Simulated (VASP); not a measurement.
Mg3SeO, 5 atoms in the cell. The structure is cubic, space group Pm-3m (No. 221). The conventional cell has a = 4.495 Å, b = 4.495 Å, c = 4.495 Å, α = 90.00°, β = 90.00°, γ = 90.00°. Within 3.0 Å of Mg (site symmetry 4/mmm) lie 2 O at 2.25 Å. Se (site symmetry m-3m) has 12 Mg at 3.18 Å and 8 O at 3.89 Å within 4.2 Å. O (site symmetry m-3m) has 6 Mg at 2.25 Å within 3.0 Å. The cell was generated, and may not be a known phase.

* Program: VASP 6.6.1
* Task: single point
* Functional: PBE
* Potentials or basis: VASP PAW PBE potentials, release 64 (Mg, Se, O)
* Cutoff: 600 eV
* k mesh: 4 × 4 × 4
* Occupations: gaussian, width 0.1 eV
* Spin: collinear spin, ferromagnetic start
* Starting moments: [0.0, 0.0, 0.0, 0.0, 1.0] μB
* Dipole correction: no
* Further INCAR settings: ALGO = Normal; EDIFF = 1e-06; NBANDS = 21

Potentials or basis: VASP PAW PBE potentials, release 64 (Mg, Se, O).

Launch:

```sh
$ cat potpaw_PBE.64/Mg/POTCAR potpaw_PBE.64/Se/POTCAR potpaw_PBE.64/O/POTCAR > POTCAR
$ mpirun -np 1 vasp_std > vasp.out
```

Hardware: 1 thread of Intel Xeon 8481C, with other jobs on the host.

Question: Estimate the wall time of this run.

Answer: It took 52 s on 1 thread of Intel Xeon 8481C (shared host), peak memory 0.26 GiB. Counts: scf iterations 15, k points 10.
